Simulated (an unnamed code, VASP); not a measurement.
**One calculation of Zr, two programs**

```xyz
1
Lattice="-1.8281 1.8281 1.8100 1.8281 -1.8281 1.8100 1.8281 1.8281 -1.8100" Properties=species:S:1:pos:R:3 pbc="T T T"
Zr    0.0000    0.0000    0.0000
```

Change from the starting cell: equal xx and yy strain of +1 %.

Alike in both runs: task single point; functional LDA; k mesh 16 × 16 × 16; occupations fermi-dirac, width 0.03 eV; no spin polarisation.

```csv
,VASP,unnamed code
version,VASP 6.6.1,unnamed code
potentials or method,"VASP PAW LDA potentials, release 64 (Zr_sv), cutoff 520 eV","all-electron LAPW, scalar-relativistic"
```

```tsv
	VASP	unnamed code	unnamed code less VASP
pressure (GPa)	-10.8	-10.8	-0.05
traceless stress, the component that is largest in VASP (GPa)	-0.17	-0.18	-0.004
```

LDA's correlation is that of Perdew and Zunger in VASP and of Perdew and Wang (1992) in the unnamed code. The unnamed code ran all-electron here, and VASP with PAW potentials.

Run times:

|  | VASP | unnamed code |
| --- | --- | --- |
| wall time | not given | 24 s |
| run on | 1 core | 1 thread |
| processor | Intel Xeon 8259CL | Arm Neoverse V2 |
| launch command | `mpirun -np 1 vasp_std > vasp.out` | `dft run input.yaml --threads 1 --pin off --max-ram 3072MiB --backend cpu --events-out ev --progress --plain --runs-dir out` |

Each run was timed once on a shared host, so it is rough. A time includes anything else that the run computed. The unnamed code was a development build. These times show the scale of the cost.
